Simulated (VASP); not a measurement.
Runs of VASP 6.6.1 on V2Co. The structure is that of space group Fd-3m (No. 227), or close to it. The cells are those of the table. 

| task | cell | k mesh | cutoff (eV) | gap on the mesh (eV) | pressure (GPa) | relaxed volume (Å³/atom) |
| --- | --- | --- | --- | --- | --- | --- |
| relaxation of cell and atoms | relaxed from a = 4.676 Å, angles 60.0°, 6 atoms | 4 × 4 × 4 | 600 | none | -0.1 | 12.68 |
| relaxation of cell and atoms | relaxed from a = 4.749 Å, angles 60.0°, 6 atoms | 10 × 10 × 10 | 600 | none | 0.0 | 12.66 |
| single point | a = 4.749 Å, angles 60.0°, 6 atoms | 4 × 4 × 4 | 520 | none | (a) | - |
| single point | a = 4.750 Å, angles 60.0°, 6 atoms | 10 × 10 × 10 | 520 | none | 0.5 | - |

Alike in all rows: level PBE; potentials or basis VASP PAW PBE potentials, release 64 (V_sv, Co); no spin polarisation; smearing gaussian 0.1 eV.

Task: Estimate the missing entries.

Result: (a) 0.9.

Caveats: some runs use coarse meshes; the run has no spin polarisation.

A gap of «none» marks levels without a gap at the run's occupations.

Wall time of the runs with 6 atoms in the input: PBE single point (2 runs), 88 s to 4.3 min each; PBE cell relaxation (2 runs), 2.5 to 24 min each. They ran on one MPI rank of virtual AMD Turin. Launch command: `mpirun -np 1 vasp_std > vasp.out`. Each time covers all that its run computed. The hosts were shared with other jobs, which can slow a run.
